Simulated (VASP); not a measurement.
# Rb3AlP2 (C2/c) in VASP: single point with LDA

Aim: the single point of Rb3AlP2 with LDA.

Program: VASP 6.6.1. These are calculated values, not measurements. Logs are shortened: lines on timing, memory, paths and dates and some standing lists are left out, and cuts for length are marked.

## (1) The cell of the first run

The structure is monoclinic, space group C2/c (No. 15). Conventional cell: a = 9.627 Å, b = 9.320 Å, c = 9.511 Å, α = 90.00°, β = 110.53°, γ = 90.00°. Within 2.4 Å of Al (site symmetry 2) lie 2 P at 1.79 Å. Rb (site symmetry 2) has 5 Al at 3.46 to 4.96 Å and 6 P at 3.57 to 3.94 Å and 8 Rb at 3.61 to 4.64 Å within 5.0 Å. Rb (site symmetry 1) has 2 Al at 3.26 to 3.42 Å and 6 P at 3.45 to 4.06 Å and 5 Rb at 3.61 to 4.39 Å within 4.4 Å. P (site symmetry 1) has 1 Al at 1.79 Å within 2.4 Å.

## (2) Single point, LDA

File INCAR:

```
SYSTEM = Rb3AlP2
PREC     = Accurate       ! precision mode
ENCUT    = 500            ! plane-wave cutoff, eV
EDIFF    = 1E-6           ! SCF threshold, eV
ISMEAR   = -1             ! smearing method
SIGMA    = 0.1            ! smearing width, eV
LREAL    = .FALSE.        ! projectors in reciprocal space
LASPH    = .TRUE.         ! aspherical terms in the spheres
NELM     = 120            ! most SCF steps
ALGO     = Normal         ! electronic algorithm
ISIF     = 2              ! what is computed and relaxed
LWAVE    = .FALSE.        ! write WAVECAR
LCHARG   = .TRUE.         ! write CHGCAR
LELF     = .TRUE.         ! ELF
LVHAR    = .TRUE.       
NBANDS   = 52             ! bands
GGA_COMPAT= .FALSE.
```

File KPOINTS:

```
regular mesh
0
G
  4 4 3
  0 0 0
```

File POSCAR:

```
Rb3AlP2
1.0
    4.8135640000      4.6600640000      0.0000000000
    4.8135640000     -4.6600640000      0.0000000000
    3.3354830000      0.0000000000     -8.9069370000
Al Rb P
2 6 4
Direct
    0.2147000000      0.7853000000      0.7500000000
    0.7853000000      0.2147000000      0.2500000000
    0.1562700000      0.8437300000      0.2500000000
    0.8437300000      0.1562700000      0.7500000000
    0.3419900000      0.2422500000      0.4823000000
    0.7577500000      0.6580100000      0.0177000000
    0.6580100000      0.7577500000      0.5177000000
    0.2422500000      0.3419900000      0.9823000000
    0.0994100000      0.6579500000      0.6448400000
    0.3420500000      0.9005900000      0.8551600000
    0.9005900000      0.3420500000      0.3551600000
    0.6579500000      0.0994100000      0.1448400000
```

Potentials or basis: VASP PAW LDA potentials, release 64 (Al, Rb_sv, P).

Launch:

```
$ cat potpaw_LDA.64/Al/POTCAR potpaw_LDA.64/Rb_sv/POTCAR potpaw_LDA.64/P/POTCAR > POTCAR
$ mpirun -np 1 vasp_std > vasp.out
```

OUTCAR:

```text
SYSTEM = Rb3AlP2
   PREC = Accurate
   ENCUT = 500
   EDIFF = 1E-6
   ISMEAR = -1
   LREAL = .FALSE.
   LASPH = .TRUE.
   NELM = 120
   ISIF = 2

 ion  position               nearest neighbor table
   1  0.215  0.785  0.750-   9 1.79  10 1.79   7 3.26   8 3.26   5 3.42   6 3.42   4 3.46
   2  0.785  0.215  0.250-  11 1.79  12 1.79   5 3.26   6 3.26   7 3.42   8 3.42   3 3.46
   3  0.156  0.844  0.250-   2 3.46   9 3.57  10 3.57  12 3.61  11 3.61   8 3.61   7 3.61  12 3.94
                            11 3.94   6 4.26   5 4.26   5 4.39   6 4.39   8 4.64   7 4.64   4 5.58
   4  0.844  0.156  0.750-   1 3.46  11 3.57  12 3.57   9 3.61  10 3.61   6 3.61   5 3.61  10 3.94
                             9 3.94   8 4.26   7 4.26   8 4.39   7 4.39   6 4.64   5 4.64   3 5.58
   5  0.342  0.242  0.482-   2 3.26   1 3.42  11 3.45   4 3.61  11 3.66   9 3.66  12 3.70  10 3.70
                             7 3.81   9 4.06   7 4.24   3 4.26   3 4.39   4 4.64   6 4.81   8 4.85
   6  0.758  0.658  0.018-   2 3.26   1 3.42  12 3.45   4 3.61  12 3.66  10 3.66  11 3.70   9 3.70
                             8 3.81  10 4.06   8 4.24   3 4.26   3 4.39   4 4.64   5 4.81   7 4.85
   7  0.658  0.758  0.518-   1 3.26   2 3.42   9 3.45   3 3.61   9 3.66  11 3.66  10 3.70  12 3.70
                             5 3.81  11 4.06   5 4.24   4 4.26   4 4.39   3 4.64   8 4.81   6 4.85
   8  0.242  0.342  0.982-   1 3.26   2 3.42  10 3.45   3 3.61  10 3.66  12 3.66   9 3.70  11 3.70
                             6 3.81  12 4.06   6 4.24   4 4.26   4 4.39   3 4.64   7 4.81   5 4.85
   9  0.099  0.658  0.645-   1 1.79   7 3.45   3 3.57   4 3.61   7 3.66   5 3.66   8 3.70   6 3.70
                             4 3.94   5 4.06
  10  0.342  0.901  0.855-   1 1.79   8 3.45   3 3.57   4 3.61   8 3.66   6 3.66   7 3.70   5 3.70
                             4 3.94   6 4.06
  11  0.901  0.342  0.355-   2 1.79   5 3.45   4 3.57   3 3.61   5 3.66   7 3.66   6 3.70   8 3.70
                             3 3.94   7 4.06
  12  0.658  0.099  0.145-   2 1.79   6 3.45   4 3.57   3 3.61   6 3.66   8 3.66   5 3.70   7 3.70
                             3 3.94   8 4.06

  LATTYP: Found a base centered monoclinic cell.
 ALAT       =     9.6271280000
 B/A-ratio  =     0.9681109465
 C/A-ratio  =     0.9879366151
 COS(beta)  =    -0.3506976888

  Lattice vectors:

 A1 = (  -4.8135640000,  -4.6600640000,   0.0000000000)
 A2 = (  -4.8135640000,   4.6600640000,   0.0000000000)
 A3 = (   3.3354830000,   0.0000000000,  -8.9069370000)

Analysis of symmetry for initial positions (statically):
=====================================================================
 Subroutine PRICEL returns:
 Original cell was already a primitive cell.

 Routine SETGRP: Setting up the symmetry group for a
 base centered monoclinic supercell.

 Subroutine GETGRP returns: Found  4 space group operations
 (whereof  2 operations were pure point group operations)
 out of a pool of  4 trial point group operations.

The static configuration has the point symmetry S_2 .
 The point group associated with its full space group is C_2h.

Analysis of symmetry for dynamics (positions and initial velocities):
=====================================================================
 Subroutine PRICEL returns:
 Original cell was already a primitive cell.

 Routine SETGRP: Setting up the symmetry group for a
 base centered monoclinic supercell.

 Subroutine GETGRP returns: Found  4 space group operations
 (whereof  2 operations were pure point group operations)
 out of a pool of  4 trial point group operations.

The dynamic configuration has the point symmetry S_2 .
 The point group associated with its full space group is C_2h.

 Subroutine INISYM returns: Found  4 space group operations
 (whereof  2 operations are pure point group operations),
 and found     1 'primitive' translations

----------------------------------------------------------------------------------------

                                     Primitive cell

  volume of cell :     399.5922

  direct lattice vectors                    reciprocal lattice vectors
     4.813564000  4.660064000  0.000000000     0.103873138  0.107294664  0.038898567
     4.813564000 -4.660064000  0.000000000     0.103873138 -0.107294664  0.038898567
     3.335483000  0.000000000 -8.906937000     0.000000000  0.000000000 -0.112272041

  length of vectors
     6.699745881  6.699745881  9.510992249     0.154320680  0.154320680  0.112272041

[... 40 lines left out ...]
     0.025968285  0.026823666  0.009724642     0.250000000  0.000000000 -0.000000000
     0.025968285 -0.026823666  0.009724642     0.000000000  0.250000000 -0.000000000
     0.000000000  0.000000000 -0.037424014     0.000000000  0.000000000  0.333333333

  Length of vectors
     0.038580170  0.038580170  0.037424014

  Shift w.r.t. Gamma in fractional coordinates (k-lattice)
     0.000000000  0.000000000  0.000000000

 Subroutine IBZKPT returns following result:
 ===========================================

 Found     17 irreducible k-points:

 Following reciprocal coordinates:
            Coordinates               Weight
  0.000000  0.000000  0.000000      1.000000
  0.250000 -0.000000  0.000000      4.000000
  0.500000 -0.000000  0.000000      2.000000
  0.250000  0.250000  0.000000      2.000000
  0.500000  0.250000  0.000000      4.000000
 -0.250000  0.250000  0.000000      2.000000
[... 9 lines left out ...]
 -0.250000  0.500000  0.333333      4.000000
 -0.250000 -0.250000  0.333333      2.000000
   k-points           NKPTS =     17   k-points in BZ     NKDIM =     17   number of bands    NBANDS=     52
   number of dos      NEDOS =    301   number of ions     NIONS =     12
   total plane-waves  NPLWV = 175000
   dimension x,y,z NGX =    50 NGY =   50 NGZ =   70
   dimension x,y,z NGXF=   100 NGYF=  100 NGZF=  140
   ions per type =               2   6   4
   NGX,Y,Z   is equivalent  to a cutoff of  12.41, 12.41, 12.24 a.u.
   NGXF,Y,Z  is equivalent  to a cutoff of  24.81, 24.81, 24.47 a.u.
 SYSTEM =  Rb3AlP2
   PREC   = accura    normal or accurate (medium, high low for compatibility)
   ISTART =      0    job   : 0-new  1-cont  2-samecut
   ICHARG =      2    charge: 1-file 2-atom 10-const
   ISPIN  =      1    spin polarized calculation?
   LNONCOLLINEAR =      F non collinear calculations
   LSORBIT =      F    spin-orbit coupling
   LASPH  =      T    aspherical Exc in radial PAW
   ENCUT  =  500.0 eV  36.75 Ry    6.06 a.u.  12.22 12.22 17.34*2*pi/ulx,y,z
   NELM   =    120;   NELMIN=  2; NELMDL= -5     # of ELM steps
   EDIFF  = 0.1E-05   stopping-criterion for ELM
   LREAL  =      F    real-space projection
   EDIFFG = 0.1E-04   stopping-criterion for IOM
   NSW    =      0    number of steps for IOM
   IBRION =     -1    ionic relax: 0-MD 1-quasi-New 2-CG
   NFREE  =      0    steps in history (QN), initial steepest desc. (CG)
   ISIF   =      2    stress and relaxation
   ISYM   =      2    0-nonsym 1-usesym 2-fastsym
   POTIM  = 0.5000    time-step for ionic-motion
   TEBEG  =    0.0;   TEEND  =   0.0 temperature during run
   PSTRESS=    0.0 pullay stress
   NELECT =      80.0000    total number of electrons
   NUPDOWN=      -1.0000    fix difference up-down
   EMIN   =  10.00;   EMAX   =-10.00  energy-range for DOS
   EFERMI =   0.00;   METHOD = LEGACY
   ISMEAR =    -1;   SIGMA  =   0.10  broadening in eV -4-tet -1-fermi 0-gaus
   EFERMI_NEDOS =   21; number of points for ismear=-14 and -15
   IALGO  =     38    algorithm
   IMIX   =      4    mixing-type and parameters
     AMIX     =   0.40;   BMIX     =  1.00
     AMIX_MAG =   1.60;   BMIX_MAG =  1.00
  volume/ion in A,a.u.               =      33.30       224.72
  Fermi-wavevector in a.u.,A,eV,Ry     =   0.957707  1.809803 12.479290  0.917202
  Thomas-Fermi vector in A             =   2.086749
   LORBIT       =      0    0 simple, 1 ext, 2 COOP (PROOUT), +10 PAW based schemes
   GGA     = CA    functional components
   LHFCALC =     F    Hartree Fock is set to
   AEXX    =    0.0000 exact exchange contribution
   IVDW    =     0    specifies the selected vdW correction
   LEPSILON=     F    determine dielectric tensor
   LRPA    =     F    only Hartree local field effects (RPA)
 non-spin polarized calculation
  energy-cutoff  :      500.00
  volume of cell :      399.59
 maximum number of plane-waves:     10167
 NGX is ok and might be reduce to    50
   NGX = 25   NGY = 25   NGZ = 35

 number of electron      80.0000002 magnetization

 Free energy of the ion-electron system (eV)
  ---------------------------------------------------
  ext. energy  EPLUGINS =         0.00000000
  ---------------------------------------------------
  free energy    TOTEN  =       -34.63052755 eV

  energy without entropy =      -34.63008867  energy(sigma->0) =      -34.63030811

 E-fermi :   1.7523     XC(G=0):  -8.1142

 val. band max:        0.9024577255   @ k =   0.5000   0.5000   0.0000
 cond. band min:       2.2641538365   @ k =   0.0000   0.0000   0.0000
 fundamental gap:      1.3616961110
 Fermi energy:         1.7523261268

 k-point     1 :       0.0000    0.0000    0.0000
  band No.  band energies     occupation
      1     -25.8072      2.00000
      2     -25.7811      2.00000
      3     -25.7594      2.00000
      4     -25.7289      2.00000
      5     -25.7276      2.00000
      6     -25.7173      2.00000
[... 924 lines left out ...]
     51       5.3904      0.00000
     52       5.6176      0.00000

------------------------ aborting loop because EDIFF is reached ----------------------------------------

  FORCE on cell =-STRESS in cart. coord.  units (eV):
  Direction    XX          YY          ZZ          XY          YZ          ZX
  --------------------------------------------------------------------------------------
  -------------------------------------------------------------------------------------
  Total       64.6926385     -1.9082990     23.0662816      0.0000000      0.0000000    -40.3581589
  in kB      259.3871391     -7.6513840     92.4849710      0.0000000      0.0000000   -161.8172889
  external PRESSURE =     114.7402420 kB  Pullay stress =       0.0000000 kB

 VOLUME and BASIS-vectors are now :
 -----------------------------------------------------------------------------
  energy-cutoff  :      500.00
  volume of cell :      399.59
      direct lattice vectors                 reciprocal lattice vectors
     4.813564000  4.660064000  0.000000000     0.103873138  0.107294664  0.038898567
     4.813564000 -4.660064000  0.000000000     0.103873138 -0.107294664  0.038898567
     3.335483000  0.000000000 -8.906937000     0.000000000  0.000000000 -0.112272041

 POSITION                                       TOTAL-FORCE (eV/Angst)
 -----------------------------------------------------------------------------------
      7.31518     -2.65903     -6.68020         0.000000     -0.722849     -0.000000
      5.64743      2.65903     -2.22673         0.000000      0.722849     -0.000000
      5.64743     -3.20361     -2.22673         0.000000      0.213019     -0.000000
      7.31518      3.20361     -6.68020         0.000000     -0.213019     -0.000000
      4.42098      0.46479     -4.29582        -0.020797     -0.328298     -0.040450
      6.87389      0.46479     -0.15765         0.020797     -0.328298      0.040450
      8.54163     -0.46479     -4.61112         0.020797      0.328298      0.040450
      6.08872     -0.46479     -8.74928        -0.020797      0.328298     -0.040450
      5.79645     -2.60283     -5.74355       -11.046845      0.361515      6.764291
      8.83390     -2.60283     -7.61686        11.046845      0.361515     -6.764291
      7.16616      2.60283     -3.16339        11.046845     -0.361515     -6.764291
      4.12871      2.60283     -1.29008       -11.046845     -0.361515      6.764291
 -----------------------------------------------------------------------------------
    total drift:                               -0.000000      0.000000      0.000000

  FREE ENERGIE OF THE ION-ELECTRON SYSTEM (eV)
  ---------------------------------------------------
  free  energy   TOTEN  =       -34.6305275530 eV

  energy  without entropy=      -34.6300886723  energy(sigma->0) =      -34.63030811
```

It took 7.2 min on 1 thread of Intel Xeon (Emerald Rapids), shared host; peak memory 0.49 GiB.

Results:

```yaml
Free_energy: -34.6305 eV
Pressure: 11.5 GPa
Largest_force: 12.958 eV/Å
Band_gap_on_the_k_mesh: 1.36 eV (least direct gap 1.49 eV)
```

Forces in eV/Å, atoms in the order of the input:
```
Al    0.000  -0.723   0.000
Al    0.000   0.723   0.000
Rb    0.000   0.213   0.000
Rb    0.000  -0.213   0.000
Rb   -0.021  -0.328  -0.040
Rb    0.021  -0.328   0.040
Rb    0.021   0.328   0.040
Rb   -0.021   0.328  -0.040
P   -11.047   0.362   6.764
P    11.047   0.362  -6.764
P    11.047  -0.362  -6.764
P   -11.047  -0.362   6.764
```

Stress tensor (GPa, compression positive):
```
 25.94   0.00 -16.18
  0.00  -0.77   0.00
-16.18   0.00   9.25
```

Caveat: the stress differs along the axes, from -1 to 26 GPa; forces of over 1 eV/Å act on the atoms, so gaps and moduli don't describe the material at rest. A k mesh can miss the band edges.
